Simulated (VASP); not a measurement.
# MgCO2 in VASP: single point with PBE+D3(BJ)

Aim: the single point of MgCO2 with PBE+D3(BJ).

Program: VASP 6.6.1. These are calculated values, not measurements. Logs are shortened: lines on timing, memory, paths and dates and some standing lists are left out, and cuts for length are marked.

## (1) The cell of the first run

The cell holds a slab with vacuum, 4 atoms: a = 3.295 Å, b = 3.295 Å, c = 18.850 Å, α = 90.00°, β = 90.00°, γ = 120.00°.

## (2) Single point, PBE+D3(BJ)

File INCAR:

```
SYSTEM = MgCO2
PREC = Accurate
ENCUT = 520
EDIFF = 1E-6
ISMEAR = 0
SIGMA = 0.05
LREAL = .False.
LASPH = .True.
NELM = 120
ALGO = Normal
ISIF = 2
LWAVE = .False.
LCHARG = .True.
LDIPOL = .True.
IDIPOL = 3
DIPOL = 0.5 0.5 0.310
GGA = PE
IVDW = 12
LELF = .True.
LVHAR = .True.
LVACPOTAV = .True.
NBANDS = 17
GGA_COMPAT = .False.
NELMDL = -8
```

File KPOINTS:

```
Automatic mesh
0
Gamma
  9 9 1
  0 0 0
```

File POSCAR:

```
MgCO2
1.0
    3.2945171183      0.0000000000      0.0000000000
   -1.6472585592      2.8531355176      0.0000000000
    0.0000000000      0.0000000000     18.8500000000
Mg O C
1 2 1
Direct
    0.3333333333      0.6666666667      0.2122015915
    0.6666666667      0.3333333333      0.2122015915
    0.3333333333      1.1666666667      0.3766578249
    0.3333333333      1.1666666667      0.4376657825
```

Potentials or basis: VASP PAW PBE potentials, release 64 (Mg, O, C).

On the command line:

```console
> cat potpaw_PBE.64/Mg/POTCAR potpaw_PBE.64/O/POTCAR potpaw_PBE.64/C/POTCAR > POTCAR
> mpirun -np 1 vasp_std > vasp.out
```

OUTCAR:

```text
SYSTEM = MgCO2
   PREC = Accurate
   ENCUT = 520
   EDIFF = 1E-6
   ISMEAR = 0
   LREAL = .False.
   LASPH = .True.
   NELM = 120
   ISIF = 2
   GGA = PE
   IVDW = 12
   NELMDL = -8
 IVDW          = 12

 ion  position               nearest neighbor table
   1  0.333  0.667  0.212-   2 1.90   2 1.90   2 1.90
   2  0.667  0.333  0.212-   1 1.90   1 1.90   1 1.90
   3  0.333  0.167  0.377-   4 1.15
   4  0.333  0.167  0.438-   3 1.15

  LATTYP: Found a hexagonal cell.
 ALAT       =     3.2945171183
 C/A-ratio  =     5.7216275779

  Lattice vectors:

 A1 = (   3.2945171183,   0.0000000000,   0.0000000000)
 A2 = (  -1.6472585592,   2.8531355176,   0.0000000000)
 A3 = (   0.0000000000,   0.0000000000,  18.8500000000)

Analysis of symmetry for initial positions (statically):
=====================================================================
 Subroutine PRICEL returns:
 Original cell was already a primitive cell.

 Routine SETGRP: Setting up the symmetry group for a
 hexagonal supercell.

 Subroutine GETGRP returns: Found  2 space group operations
 (whereof  2 operations were pure point group operations)
 out of a pool of 24 trial point group operations.

The static configuration has the point symmetry C_1h.

Analysis of symmetry for dynamics (positions and initial velocities):
=====================================================================
 Subroutine PRICEL returns:
 Original cell was already a primitive cell.

 Routine SETGRP: Setting up the symmetry group for a
 hexagonal supercell.

 Subroutine GETGRP returns: Found  2 space group operations
 (whereof  2 operations were pure point group operations)
 out of a pool of 24 trial point group operations.

The dynamic configuration has the point symmetry C_1h.

 Subroutine INISYM returns: Found  2 space group operations
 (whereof  2 operations are pure point group operations),
 and found     1 'primitive' translations

----------------------------------------------------------------------------------------

                                     Primitive cell

  volume of cell :     177.1844

  direct lattice vectors                    reciprocal lattice vectors
     3.294517118  0.000000000  0.000000000     0.303534620  0.175245794  0.000000000
    -1.647258559  2.853135518  0.000000000     0.000000000  0.350491589  0.000000000
     0.000000000  0.000000000 18.850000000     0.000000000  0.000000000  0.053050398

  length of vectors
     3.294517118  3.294517118 18.850000000     0.350491589  0.350491589  0.053050398

  position of ions in fractional coordinates (direct lattice)
     0.333333333  0.666666667  0.212201591
     0.666666667  0.333333333  0.212201591
     0.333333333  0.166666667  0.376657825
     0.333333333  0.166666667  0.437665782

  ion indices of the primitive-cell ions
   primitive index   ion index
                 1           1
                 2           2
                 3           3
                 4           4

----------------------------------------------------------------------------------------

 KPOINTS: Automatic mesh

Automatic generation of k-mesh.
 Grid dimensions read from file:
 generate k-points for:    9    9    1

 Generating k-lattice:

  Cartesian coordinates                     Fractional coordinates (reciprocal lattice)
     0.033726069  0.019471755  0.000000000     0.111111111  0.000000000  0.000000000
     0.000000000  0.038943510  0.000000000     0.000000000  0.111111111  0.000000000
     0.000000000  0.000000000  0.053050398     0.000000000  0.000000000  1.000000000

  Length of vectors
     0.038943510  0.038943510  0.053050398

  Shift w.r.t. Gamma in fractional coordinates (k-lattice)
     0.000000000  0.000000000  0.000000000

 Subroutine IBZKPT returns following result:
 ===========================================

 Found     25 irreducible k-points:

 Following reciprocal coordinates:
            Coordinates               Weight
  0.000000  0.000000  0.000000      1.000000
  0.111111  0.000000  0.000000      2.000000
  0.000000  0.111111  0.000000      4.000000
  0.222222  0.000000  0.000000      2.000000
  0.000000  0.222222  0.000000      4.000000
  0.333333  0.000000  0.000000      2.000000
[... 16 lines left out ...]
 -0.222222 -0.444444  0.000000      4.000000
  0.444444  0.333333  0.000000      4.000000
   k-points           NKPTS =     25   k-points in BZ     NKDIM =     25   number of bands    NBANDS=     17
   number of dos      NEDOS =    301   number of ions     NIONS =      4
   total plane-waves  NPLWV = 109760
   dimension x,y,z NGX =    28 NGY =   28 NGZ =  140
   dimension x,y,z NGXF=    56 NGYF=   56 NGZF=  280
   ions per type =               1   2   1
   NGX,Y,Z   is equivalent  to a cutoff of  14.13, 14.13, 12.35 a.u.
   NGXF,Y,Z  is equivalent  to a cutoff of  28.26, 28.26, 24.69 a.u.
 SYSTEM =  MgCO2
   PREC   = accura    normal or accurate (medium, high low for compatibility)
   ISTART =      0    job   : 0-new  1-cont  2-samecut
   ICHARG =      2    charge: 1-file 2-atom 10-const
   ISPIN  =      1    spin polarized calculation?
   LNONCOLLINEAR =      F non collinear calculations
   LSORBIT =      F    spin-orbit coupling
   LASPH  =      T    aspherical Exc in radial PAW
   ENCUT  =  520.0 eV  38.22 Ry    6.18 a.u.   6.13  6.13 35.05*2*pi/ulx,y,z
   NELM   =    120;   NELMIN=  2; NELMDL= -8     # of ELM steps
   EDIFF  = 0.1E-05   stopping-criterion for ELM
   LREAL  =      F    real-space projection
   EDIFFG = 0.1E-04   stopping-criterion for IOM
   NSW    =      0    number of steps for IOM
   IBRION =     -1    ionic relax: 0-MD 1-quasi-New 2-CG
   NFREE  =      0    steps in history (QN), initial steepest desc. (CG)
   ISIF   =      2    stress and relaxation
   ISYM   =      2    0-nonsym 1-usesym 2-fastsym
   POTIM  = 0.5000    time-step for ionic-motion
   TEBEG  =    0.0;   TEEND  =   0.0 temperature during run
   PSTRESS=    0.0 pullay stress
   NELECT =      18.0000    total number of electrons
   NUPDOWN=      -1.0000    fix difference up-down
   EMIN   =  10.00;   EMAX   =-10.00  energy-range for DOS
   EFERMI =   0.00;   METHOD = LEGACY
   ISMEAR =     0;   SIGMA  =   0.05  broadening in eV -4-tet -1-fermi 0-gaus
   EFERMI_NEDOS =   21; number of points for ismear=-14 and -15
   IALGO  =     38    algorithm
   IMIX   =      4    mixing-type and parameters
     AMIX     =   0.40;   BMIX     =  1.00
     AMIX_MAG =   1.60;   BMIX_MAG =  1.00
  volume/ion in A,a.u.               =      44.30       298.92
  Fermi-wavevector in a.u.,A,eV,Ry     =   0.763878  1.443520  7.939124  0.583509
  Thomas-Fermi vector in A             =   1.863656
   LORBIT       =      0    0 simple, 1 ext, 2 COOP (PROOUT), +10 PAW based schemes
   GGA     = PE    functional components
   LHFCALC =     F    Hartree Fock is set to
   AEXX    =    0.0000 exact exchange contribution
   IVDW    =    12    specifies the selected vdW correction
   LEPSILON=     F    determine dielectric tensor
   LRPA    =     F    only Hartree local field effects (RPA)
 non-spin polarized calculation
 Gauss-broadening in eV      SIGMA  =   0.05
  energy-cutoff  :      520.00
  volume of cell :      177.18
 maximum number of plane-waves:      4798
 NGX is ok and might be reduce to    28
   NGX = 13   NGY = 13   NGZ = 71

 dipolmoment           0.000000      0.000000     -0.007108 electrons x Angstroem

 number of electron      18.0000003 magnetization

 dipolmoment           0.000000      0.000000      0.018341 electrons x Angstroem

 Free energy of the ion-electron system (eV)
  ---------------------------------------------------
  ext. energy  EPLUGINS =         0.00000000
  ---------------------------------------------------
  free energy    TOTEN  =       -25.66160492 eV

  energy without entropy =      -25.66160492  energy(sigma->0) =      -25.66160492

 E-fermi :  -3.5608     XC(G=0):  -3.4763

 val. band max:       -3.7793652901   @ k =   0.3333   0.3333   0.0000
 cond. band min:      -2.0200165345   @ k =   0.0000   0.4444   0.0000
 fundamental gap:      1.7593487555
 Fermi energy:        -3.5607750852

 k-point     1 :       0.0000    0.0000    0.0000
  band No.  band energies     occupation
      1     -28.0014      2.00000
      2     -19.1319      2.00000
      3     -13.0230      2.00000
      4      -9.8822      2.00000
      5      -9.8690      2.00000
      6      -8.6283      2.00000
[... 9 lines left out ...]
     16       3.5561      0.00000
     17       4.0736      0.00000

 k-point     2 :       0.1111    0.0000    0.0000
  band No.  band energies     occupation
      1     -27.9854      2.00000
      2     -19.0856      2.00000
      3     -12.9856      2.00000
      4     -10.0761      2.00000
      5      -9.9123      2.00000
      6      -8.4526      2.00000
[... 9 lines left out ...]
     16       3.8211      0.00000
     17       4.3093      0.00000

 k-point     3 :       0.0000    0.1111    0.0000
  band No.  band energies     occupation
      1     -27.9853      2.00000
      2     -19.0856      2.00000
      3     -12.9853      2.00000
      4     -10.0865      2.00000
      5      -9.9023      2.00000
      6      -8.4526      2.00000
[... 9 lines left out ...]
     16       3.8176      0.00000
     17       4.3100      0.00000

 k-point     4 :       0.2222    0.0000    0.0000
  band No.  band energies     occupation
      1     -27.9443      2.00000
      2     -18.9660      2.00000
      3     -12.8896      2.00000
      4     -10.4847      2.00000
      5      -9.9876      2.00000
      6      -8.1000      2.00000
[... 9 lines left out ...]
     16       4.4737      0.00000
     17       5.0367      0.00000

 k-point     5 :       0.0000    0.2222    0.0000
  band No.  band energies     occupation
      1     -27.9442      2.00000
      2     -18.9660      2.00000
      3     -12.8883      2.00000
      4     -10.4961      2.00000
      5      -9.9780      2.00000
      6      -8.0993      2.00000
[... 9 lines left out ...]
     16       4.4567      0.00000
     17       5.0366      0.00000

 k-point     6 :       0.3333    0.0000    0.0000
  band No.  band energies     occupation
      1     -27.8973      2.00000
      2     -18.8256      2.00000
      3     -12.7779      2.00000
      4     -10.8609      2.00000
      5     -10.0716      2.00000
      6      -7.7401      2.00000
[... 9 lines left out ...]
     16       5.4422      0.00000
     17       5.9000      0.00000
[... 281 lines left out ...]
 k-point    21 :      -0.2222    0.4444    0.0000
  band No.  band energies     occupation
      1     -27.8761      2.00000
      2     -18.7639      2.00000
      3     -12.7255      2.00000
      4     -10.8794      2.00000
      5     -10.2781      2.00000
      6      -7.5611      2.00000
[... 9 lines left out ...]
     16       5.9703      0.00000
     17       6.3537      0.00000

 k-point    22 :       0.3333    0.2222    0.0000
  band No.  band energies     occupation
      1     -27.8524      2.00000
      2     -18.6920      2.00000
      3     -12.6708      2.00000
      4     -10.9212      2.00000
      5     -10.4580      2.00000
      6      -7.3636      2.00000
[... 9 lines left out ...]
     16       6.0294      0.00000
     17       6.5298      0.00000

 k-point    23 :      -0.2222   -0.4444    0.0000
  band No.  band energies     occupation
      1     -27.8523      2.00000
      2     -18.6920      2.00000
      3     -12.6688      2.00000
      4     -10.9362      2.00000
      5     -10.4450      2.00000
      6      -7.3623      2.00000
[... 9 lines left out ...]
     16       6.1753      0.00000
     17       6.4815      0.00000

 k-point    24 :       0.4444    0.3333    0.0000
  band No.  band energies     occupation
      1     -27.8523      2.00000
      2     -18.6920      2.00000
      3     -12.6696      2.00000
      4     -10.9300      2.00000
      5     -10.4505      2.00000
      6      -7.3627      2.00000
[... 9 lines left out ...]
     16       6.0724      0.00000
     17       6.4910      0.00000

 [... further k-points ...]

------------------------ aborting loop because EDIFF is reached ----------------------------------------

 Edisp (eV)   -0.34246

 E8    (eV) :    -0.1210

  FORCE on cell =-STRESS in cart. coord.  units (eV):
  Direction    XX          YY          ZZ          XY          YZ          ZX
  --------------------------------------------------------------------------------------
  -------------------------------------------------------------------------------------
  Total       0.24430     0.21668    -0.74912     0.02392    -0.04681    -0.08107
  in kB       2.20910     1.95934    -6.77388     0.21629    -0.42325    -0.73308
  external pressure =       -0.87 kB  Pullay stress =        0.00 kB

 VOLUME and BASIS-vectors are now :
 -----------------------------------------------------------------------------
  energy-cutoff  :      520.00
  volume of cell :      177.18
      direct lattice vectors                 reciprocal lattice vectors
     3.294517118  0.000000000  0.000000000     0.303534620  0.175245794  0.000000000
    -1.647258559  2.853135518  0.000000000     0.000000000  0.350491589  0.000000000
     0.000000000  0.000000000 18.850000000     0.000000000  0.000000000  0.053050398

 POSITION                                       TOTAL-FORCE (eV/Angst)
 -----------------------------------------------------------------------------------
     -0.00000      1.90209      4.00000        -0.002029     -0.001172     -0.023319
      1.64726      0.95105      4.00000         0.033060      0.019087     -0.015480
      0.82363      0.47552      7.10000        -0.044137     -0.025483      0.730384
      0.82363      0.47552      8.25000         0.013107      0.007567     -0.691586
 -----------------------------------------------------------------------------------
    total drift:                                0.000003      0.000001      0.000460

  FREE ENERGIE OF THE ION-ELECTRON SYSTEM (eV)
  ---------------------------------------------------
  free  energy   TOTEN  =       -26.0040625804 eV

  energy  without entropy=      -26.0040625804  energy(sigma->0) =      -26.00406258

 vacuum level on the upper side and lower side of the slab         2.131         1.778
```

Wall time 2.1 min (1 thread of Intel Xeon 8481C, shared host); peak memory 0.36 GiB.

Results:

```
Free energy                : -26.0041 eV
Largest force              : 0.732 eV/Å
Band gap on the k mesh     : 1.76 eV (least direct gap 1.85 eV)
Dispersion energy per atom : -0.086 eV
```

Forces on the atoms (eV/Å):
```
Mg  -0.002 -0.001 -0.023
O    0.033  0.019 -0.015
O   -0.044 -0.025  0.730
C    0.013  0.008 -0.692
```

Levels at points of the mesh, in eV from the valence-band top:
```
           k point  band 6  band 7  band 8  band 9  band 10  band 11  band 12  band 13
(0.00, 0.00, 0.00)   -4.85   -0.90   -0.33   -0.33     3.62     4.08     4.09     5.31
```
